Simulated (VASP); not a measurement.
Here is a VASP 6.6.1 calculation.

Contents of INCAR:

```
PREC = Accurate ; ENCUT = 400
EDIFF = 1E-6 ; ISMEAR = 0
SIGMA = 0.02 ; LREAL = False
LASPH = True ; NELM = 120
ALGO = Normal ; ISIF = 2
LWAVE = False ; LCHARG = True
LDIPOL = True ; IDIPOL = 3
DIPOL = 0.5 0.5 0.500 ; GGA = PE
IVDW = 12 ; LELF = True
LVHAR = True ; LVACPOTAV = True
NBANDS = 11 ; GGA_COMPAT = False
NELMDL = -8
```

KPOINTS

```
Automatic mesh
0
Gamma
  9 9 1
```

The input POSCAR:

```
AlAs
1.0
    3.8910000000      0.0000000000      0.0000000000
   -1.9455000000      3.3697048461      0.0000000000
    0.0000000000      0.0000000000     28.0000000000
Al As
1 1
Direct
    0.3333333333      0.6666666667      0.5178571429
    0.6666666667      0.3333333333      0.4821428571
```

Potentials or basis: VASP PAW PBE potentials, release 64 (Al, As).

Launch:

```bash
$ cat potpaw_PBE.64/Al/POTCAR potpaw_PBE.64/As/POTCAR > POTCAR
$ mpirun -np 1 vasp_std > vasp.out
```

Question: Predict the band gap on the k mesh.

Answer: 0.62 eV (least direct gap 0.86 eV).

Question: Predict the largest force.

Answer: 1.572 eV/Å.

Question: Predict the dispersion energy per atom.

Answer: -0.141 eV.

Forces in eV/Å, atoms in the order of the input:
```
Al   0.000  0.000 -1.572
As   0.000  0.000  1.572
```

Caveat: semilocal functionals underestimate gaps, and a narrow one can read as zero.

Cost: the PBE+D3(BJ) single point behind this (2 atoms in its input) took 85 s (wall time) on one MPI rank of Intel Xeon 8481C. The host was shared with other jobs.
